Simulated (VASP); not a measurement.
**ZnS: elastic constants with LDA**

Crystal: ZnS.

```
Zn S
1.0
     3.68431    0.00000    0.00000
    -1.84215    3.19071    0.00000
     0.00000    0.00000    6.06298
Zn S
2 2
Cartesian
  0.0000 2.1271 0.0357
  1.8422 1.0636 3.0672
  0.0000 2.1271 2.2986
  1.8422 1.0636 5.3301
```

* Program: VASP 6.6.1
* Task: elastic constants
* Functional: LDA
* Potentials or basis: VASP PAW LDA potentials, release 64 (Zn, S)
* Cutoff: 600 eV
* k mesh: 6 × 6 × 4
* Occupations: gaussian, width 0.01 eV
* Spin: no spin polarisation
* Dipole correction: no
* Ions in elastic constants: relaxed
* Further INCAR settings: ALGO = Normal; EDIFF = 1e-08; IBRION = 6; POTIM = 0.015; NSW = 1; ISIF = 3

| Item | Value |
| --- | --- |
| Voigt bulk modulus | 105 GPa |
| Highest phonon frequency at Γ, LO-TO splitting left out | 372 cm⁻¹ |

Phonon frequencies in cm⁻¹ (negative: imaginary):
| q point | frequencies |
| --- | --- |
| (0.000, 0.000, 0.000) | 0 0 0 63 63 208 314 316 316 323 323 372 |

Elastic tensor in Voigt notation (GPa, in the Cartesian axes of the cell as first typed):
```
154  85  70   0   0   0
 85 154  70   0   0   0
 70  70 187   0   0   0
  0   0   0  29   0   0
  0   0   0   0  29   0
  0   0   0   0   0  35
```

Clamped-ion elastic tensor (GPa):
```
207  65  40   0   0   0
 65 207  40   0   0   0
 40  40 240   0   0   0
  0   0   0  45   0   0
  0   0   0   0  45   0
  0   0   0   0   0  71
```

It took 15 min on 1 thread of Intel(R) Xeon(R) Platinum 8488C (Sapphire Rapids) (shared host), peak memory 0.34 GiB.

On the elastic constants: the cell is under a pressure of 4.3 GPa, the mean of the first three numbers on the first "in kB" line of OUTCAR. By convention, VASP's IBRION = 6 tables give the curvature of the energy in logarithmic strain, while the moduli and stability follow from the slopes of stress against strain. In a stressed cell the two differ by the pressure in the nine constants of the upper-left block (C11, C12, …, C33). So 4.3 GPa was added to those nine, and the others, such as C44, are unchanged. That makes C11 154 GPa in place of 150, and the Voigt bulk modulus 105 GPa in place of 101.

Caveat: the cell is under stress, which shifts elastic constants.
